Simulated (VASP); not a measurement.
Write the native input for VASP 6.6.1 that does the following.

| Property | Result |
| --- | --- |
| Task | single point |
| Functional | r2SCAN |
| Potentials or basis | VASP PAW PBE potentials, release 64 (Ga_d, As, Sb) |
| Cutoff | 440 eV |
| k mesh | 4 × 3 × 1 |
| Occupations | fermi-dirac, width 0.05 eV |
| Spin | no spin polarisation |
| Dipole correction | no |
| Further INCAR settings | ALGO = Normal; EDIFF = 1e-06; NBANDS = 66 |

System: Ga6SbAs5 (an interface model).

```
Ga As Sb
1.0
     2.83000   -2.83000    0.00000
     0.00000    0.00000    5.66000
    -8.67683   -8.67683    0.00000
Ga As Sb
6 5 1
Cartesian
  -5.6040 -5.6040 5.6346
  -0.0160 -0.0160 5.6348
  -2.8099 -2.8099 5.6388
  -2.8183 -5.6483 2.8084
  -5.7329 -8.5629 3.0070
  0.0293 -2.8007 2.8086
  -4.2122 -4.2122 1.4049
  -1.4077 -1.4077 1.4051
  -1.3945 -4.2245 4.2262
  -4.2317 -7.0617 4.2394
  -7.2342 -10.0642 4.2397
  -7.1483 -7.1483 1.4024
```

The input as run:

POSCAR

```
Ga6SbAs5
1.0
    2.8300000000     -2.8300000000      0.0000000000
    0.0000000000      0.0000000000      5.6600000000
   -8.6768300000     -8.6768300000      0.0000000000
Ga As Sb
6 5 1
Direct
    0.0000000000      0.9955040000      0.6458540000
    0.0000000000      0.9955490000      0.0018410000
    0.0000000000      0.9962630000      0.3238440000
    0.5000000000      0.4961920000      0.4878830000
    0.5000000000      0.5312680000      0.8237970000
    0.5000000000      0.4962260000      0.1597020000
    0.0000000000      0.2482180000      0.4854550000
    0.0000000000      0.2482560000      0.1622360000
    0.5000000000      0.7466820000      0.3237990000
    0.5000000000      0.7490030000      0.6507750000
    0.5000000000      0.7490610000      0.9968210000
    0.0000000000      0.2477770000      0.8238410000
```

INCAR.step1

```
PREC = Accurate
ENCUT = 440
ISMEAR = -1
SIGMA = 0.05
LREAL = False
LASPH = True
NELM = 120
NBANDS = 66
GGA = PE
ALGO = Normal
EDIFF = 1E-5
LWAVE = True
LCHARG = False
GGA_COMPAT = False
```

INCAR.step2

```
PREC = Accurate
ENCUT = 440
EDIFF = 1E-6
ISMEAR = -1
SIGMA = 0.05
LREAL = False
LASPH = True
NELM = 120
ALGO = Normal
ISIF = 2
LWAVE = False
LCHARG = False
METAGGA = R2SCAN
LMIXTAU = True
NBANDS = 66
ISTART = 1
GGA_COMPAT = False
```

KPOINTS

```
Automatic mesh
0
Gamma
  4 3 1
```

Potentials or basis: VASP PAW PBE potentials, release 64 (Ga_d, As, Sb).

The run is started by

```bash
$ cat potpaw_PBE.64/Ga_d/POTCAR potpaw_PBE.64/As/POTCAR potpaw_PBE.64/Sb/POTCAR > POTCAR
$ cp INCAR.step1 INCAR
$ mpirun -np 1 vasp_std > vasp.out
$ cp INCAR.step2 INCAR
$ mpirun -np 1 vasp_std > vasp.out
```

It gave:

| Item | Value |
| --- | --- |
| Pressure | 1.8 GPa |
| Largest force | 0.038 eV/Å |
| Band gap on the k mesh | 0.52 eV |

Caveat: the k points lie up to 0.51 Å⁻¹ apart; semilocal functionals underestimate gaps, and a narrow one can read as zero; the PAW data sets were made with another functional, which shifts forces and pressure a little; spin-orbit coupling is left out, which moves the levels of the heavy elements.

It took 7.6 min on 1 thread of Intel Xeon 8481C (shared host), peak memory 0.36 GiB.
